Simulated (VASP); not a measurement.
Crystal: SnTe2.

```
Sn Te
1.0
     0.00000    3.70104    3.70104
     3.70104    0.00000    3.70104
     3.70104    3.70104    0.00000
Sn Te
1 2
Direct
  0.00000 0.00000 0.00000
  0.25000 0.25000 0.25000
  0.75000 0.75000 0.75000
```

Base run:

* Program: VASP 6.6.1
* Functional: r2SCAN
* Potentials or basis: VASP PAW PBE potentials, release 64 (Sn_d, Te)
* Cutoff: 550 eV
* k mesh: 6 × 6 × 6
* Occupations: fermi-dirac, width 0.02 eV
* Spin: no spin polarisation

Its results: band gap on the k mesh zero (bands 13 and 14 overlap by 2.09 eV); pressure 0.0 GPa.

Problem. The run is repeated on the same cell with these changes: functional from r2SCAN to PBE; cutoff from 550 eV to 500 eV. What comes out?

Solution. Band gap on the k mesh zero (bands 13 and 14 overlap by 2.01 eV); pressure 0.5 GPa.

Caveats: the structure was generated, so it needn't be the stable form of SnTe2; spin-orbit coupling is left out, which moves the levels of the heavy elements; the PAW data sets were made with another functional, which shifts forces and pressure a little (at least some runs).

Wall time of the runs with 3 atoms in the input: PBE single point, 38 s on one MPI rank of AMD EPYC (Zen 3); r2SCAN single point, 2.5 min on one MPI rank of Intel Xeon 8481C. Launch command: `mpirun -np 1 vasp_std > vasp.out`. Each time covers all that its run computed. The hosts were shared with other jobs.
